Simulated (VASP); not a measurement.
# MgCd4S3 in VASP: single point with PBE

Aim: the single point of MgCd4S3 with PBE.

All numbers are computed with VASP 6.6.1; they aren't measurements. Logs are shortened: lines on timing, memory, paths and dates and some standing lists are left out, and cuts for length are marked.

## 1. The cell of the first run

The typed cell holds 8 atoms: a = 6.012 Å, b = 6.012 Å, c = 6.012 Å, α = 109.47°, β = 109.47°, γ = 109.47°.

The cell was generated, and may not be a known phase.

## 2. Single point, PBE

INCAR

```
  PREC = Accurate
  ENCUT = 600
  EDIFF = 1E-6
  ISMEAR = 0
  SIGMA = 0.2
  LREAL = F
  LASPH = T
  NELM = 120
  ALGO = Normal
  ISIF = 2
  LWAVE = F
  LCHARG = F
  GGA = PE
  NBANDS = 44
  GGA_COMPAT = F
```

KPOINTS

```
regular mesh
0
Gamma
  3 3 3
```

POSCAR

```
MgCd4S3
1.0
   -3.4711173571      3.4711173571      3.4711173571
    3.4711173571     -3.4711173571      3.4711173571
    3.4711173571      3.4711173571     -3.4711173571
Mg Cd S
1 4 3
Direct
    0.0000000000      0.0000000000      0.0000000000
    0.5000463268      0.5000463268      0.5000463268
    0.0000000000      0.0000000000      0.4999536732
    0.0000000000      0.4999536732      0.0000000000
    0.4999536732      0.0000000000      0.0000000000
    0.0000000000      0.5000000000      0.5000000000
    0.5000000000      0.0000000000      0.5000000000
    0.5000000000      0.5000000000      0.0000000000
```

Potentials or basis: VASP PAW PBE potentials, release 64 (Mg, Cd, S).

Started as:

```sh
> cat potpaw_PBE.64/Mg/POTCAR potpaw_PBE.64/Cd/POTCAR potpaw_PBE.64/S/POTCAR > POTCAR
> mpirun -np 1 vasp_std > vasp.out
```

OUTCAR:

```text
PREC = Accurate
   ENCUT = 600
   EDIFF = 1E-6
   ISMEAR = 0
   LREAL = F
   LASPH = T
   NELM = 120
   ISIF = 2
   GGA = PE

 ion  position               nearest neighbor table
   1  0.000  0.000  0.000-   2 3.01   3 3.01   4 3.01   5 3.01   2 3.01   3 3.01   4 3.01   5 3.01

   2  0.500  0.500  0.500-   1 3.01   6 3.01   7 3.01   8 3.01   7 3.01   6 3.01   8 3.01   1 3.01
                             4 3.47   5 3.47   5 3.47   4 3.47   3 3.47   3 3.47
   3  0.000  0.000  0.500-   1 3.01   6 3.01   7 3.01   8 3.01   6 3.01   7 3.01   8 3.01   1 3.01
                             2 3.47   4 3.47   4 3.47   5 3.47   2 3.47   5 3.47
   4  0.000  0.500  0.000-   1 3.01   6 3.01   8 3.01   7 3.01   6 3.01   8 3.01   7 3.01   1 3.01
                             2 3.47   3 3.47   3 3.47   5 3.47   2 3.47   5 3.47
   5  0.500  0.000  0.000-   1 3.01   7 3.01   8 3.01   6 3.01   7 3.01   8 3.01   6 3.01   1 3.01
                             2 3.47   3 3.47   4 3.47   4 3.47   2 3.47   3 3.47
   6  0.000  0.500  0.500-   2 3.01   5 3.01   4 3.01   3 3.01   2 3.01   3 3.01   4 3.01   5 3.01

   7  0.500  0.000  0.500-   2 3.01   4 3.01   5 3.01   3 3.01   5 3.01   3 3.01   2 3.01   4 3.01

   8  0.500  0.500  0.000-   2 3.01   3 3.01   5 3.01   4 3.01   4 3.01   5 3.01   3 3.01   2 3.01

  LATTYP: Found a body centered cubic cell.
 ALAT       =     6.9422347142

  Lattice vectors:

 A1 = (  -3.4711173571,   3.4711173571,   3.4711173571)
 A2 = (   3.4711173571,  -3.4711173571,   3.4711173571)
 A3 = (   3.4711173571,   3.4711173571,  -3.4711173571)

Analysis of symmetry for initial positions (statically):
=====================================================================
 Subroutine PRICEL returns:
 Original cell was already a primitive cell.

 Routine SETGRP: Setting up the symmetry group for a
 body centered cubic supercell.

 Subroutine GETGRP returns: Found 24 space group operations
 (whereof 24 operations were pure point group operations)
 out of a pool of 48 trial point group operations.

The static configuration has the point symmetry T_d .

Analysis of symmetry for dynamics (positions and initial velocities):
=====================================================================
 Subroutine PRICEL returns:
 Original cell was already a primitive cell.

 Routine SETGRP: Setting up the symmetry group for a
 body centered cubic supercell.

 Subroutine GETGRP returns: Found 24 space group operations
 (whereof 24 operations were pure point group operations)
 out of a pool of 48 trial point group operations.

The dynamic configuration has the point symmetry T_d .

[... 96 lines left out ...]
   ISYM   =      2    0-nonsym 1-usesym 2-fastsym
   POTIM  = 0.5000    time-step for ionic-motion
   TEBEG  =    0.0;   TEEND  =   0.0 temperature during run
   PSTRESS=    0.0 pullay stress
   NELECT =      68.0000    total number of electrons
   NUPDOWN=      -1.0000    fix difference up-down
   EMIN   =  10.00;   EMAX   =-10.00  energy-range for DOS
   EFERMI =   0.00;   METHOD = LEGACY
   ISMEAR =     0;   SIGMA  =   0.20  broadening in eV -4-tet -1-fermi 0-gaus
   EFERMI_NEDOS =   21; number of points for ismear=-14 and -15
   IALGO  =     38    algorithm
   IMIX   =      4    mixing-type and parameters
     AMIX     =   0.40;   BMIX     =  1.00
     AMIX_MAG =   1.60;   BMIX_MAG =  1.00
  volume/ion in A,a.u.               =      20.91       141.12
  Fermi-wavevector in a.u.,A,eV,Ry     =   1.212705  2.291680 20.009455  1.470653
  Thomas-Fermi vector in A             =   2.348181
   LORBIT       =      0    0 simple, 1 ext, 2 COOP (PROOUT), +10 PAW based schemes
   GGA     = PE    functional components
   LHFCALC =     F    Hartree Fock is set to
   AEXX    =    0.0000 exact exchange contribution
   IVDW    =     0    specifies the selected vdW correction
   LEPSILON=     F    determine dielectric tensor
   LRPA    =     F    only Hartree local field effects (RPA)
 non-spin polarized calculation
 Gauss-broadening in eV      SIGMA  =   0.20
  energy-cutoff  :      600.00
  volume of cell :      167.29
 maximum number of plane-waves:      5598
   NGX = 25   NGY = 25   NGZ = 25

 number of electron      67.9999992 magnetization

 Free energy of the ion-electron system (eV)
  ---------------------------------------------------
  ext. energy  EPLUGINS =         0.00000000
  ---------------------------------------------------
  free energy    TOTEN  =       -15.90218113 eV

  energy without entropy =      -15.74972333  energy(sigma->0) =      -15.82595223

 E-fermi :   3.6084     XC(G=0): -10.3389

 val. band max:        3.4692469257   @ k =   0.3333   0.0000   0.0000
 cond. band min:       3.6607572721   @ k =   0.3333   0.3333   0.0000
 fundamental gap:      0.1915103464
 Fermi energy:         3.6083688390

 k-point     1 :       0.0000    0.0000    0.0000
  band No.  band energies     occupation
      1      -9.6883      2.00000
      2      -8.6934      2.00000
      3      -8.6934      2.00000
      4      -5.4677      2.00000
      5      -5.3015      2.00000
      6      -5.3015      2.00000
[... 177 lines left out ...]
     43       8.5832      0.00000
     44       8.5832      0.00000

------------------------ aborting loop because EDIFF is reached ----------------------------------------

  FORCE on cell =-STRESS in cart. coord.  units (eV):
  Direction    XX          YY          ZZ          XY          YZ          ZX
  --------------------------------------------------------------------------------------
  -------------------------------------------------------------------------------------
  Total        0.1641498      0.1641498      0.1641498      0.0000000      0.0000000     -0.0000000
  in kB        1.5721103      1.5721103      1.5721103      0.0000000      0.0000000     -0.0000000
  external PRESSURE =       1.5721103 kB  Pullay stress =       0.0000000 kB

 VOLUME and BASIS-vectors are now :
 -----------------------------------------------------------------------------
  energy-cutoff  :      600.00
  volume of cell :      167.29
      direct lattice vectors                 reciprocal lattice vectors
    -3.471117357  3.471117357  3.471117357     0.000000000  0.144045836  0.144045836
     3.471117357 -3.471117357  3.471117357     0.144045836  0.000000000  0.144045836
     3.471117357  3.471117357 -3.471117357     0.144045836  0.144045836  0.000000000

 POSITION                                       TOTAL-FORCE (eV/Angst)
 -----------------------------------------------------------------------------------
      0.00000      0.00000      0.00000         0.000000      0.000000     -0.000000
      1.73572      1.73572      1.73572        -0.000317     -0.000317     -0.000317
      1.73540      1.73540     -1.73540         0.000317      0.000317     -0.000317
      1.73540     -1.73540      1.73540         0.000317     -0.000317      0.000317
     -1.73540      1.73540      1.73540        -0.000317      0.000317      0.000317
      3.47112      0.00000      0.00000         0.000000      0.000000     -0.000000
      0.00000      3.47112      0.00000         0.000000      0.000000     -0.000000
      0.00000      0.00000      3.47112         0.000000      0.000000     -0.000000
 -----------------------------------------------------------------------------------
    total drift:                                0.000000      0.000000      0.000000

  FREE ENERGIE OF THE ION-ELECTRON SYSTEM (eV)
  ---------------------------------------------------
  free  energy   TOTEN  =       -15.9021811316 eV

  energy  without entropy=      -15.7497233275  energy(sigma->0) =      -15.82595223
```

stdout:

```text
POSCAR found type information on POSCAR MgCdS
 POSCAR found :  3 types and       8 ions
 scaLAPACK will be used
 LDA part: xc-table for (Slater+PW92), standard interpolation
 POSCAR, INCAR and KPOINTS ok, starting setup
 FFT: planning ... GRIDC
 FFT: planning ... GRID_SOFT
 FFT: planning ... GRID
 WAVECAR not read
 entering main loop
```

Wall time 46 s (1 thread of Intel Xeon 8481C, shared host); peak memory 0.33 GiB.

What came out:

```yaml
Free_energy: -15.9022 eV
Pressure: 0.2 GPa
Band_gap_on_the_k_mesh: zero (bands 34 and 35 overlap by 1.21 eV)
```

Caveat: the k points lie up to 0.43 Å⁻¹ apart, too coarse for converged energies and pressures of a metal.

The gap in the log of VASP goes by the Fermi energy; the results here count the filled bands.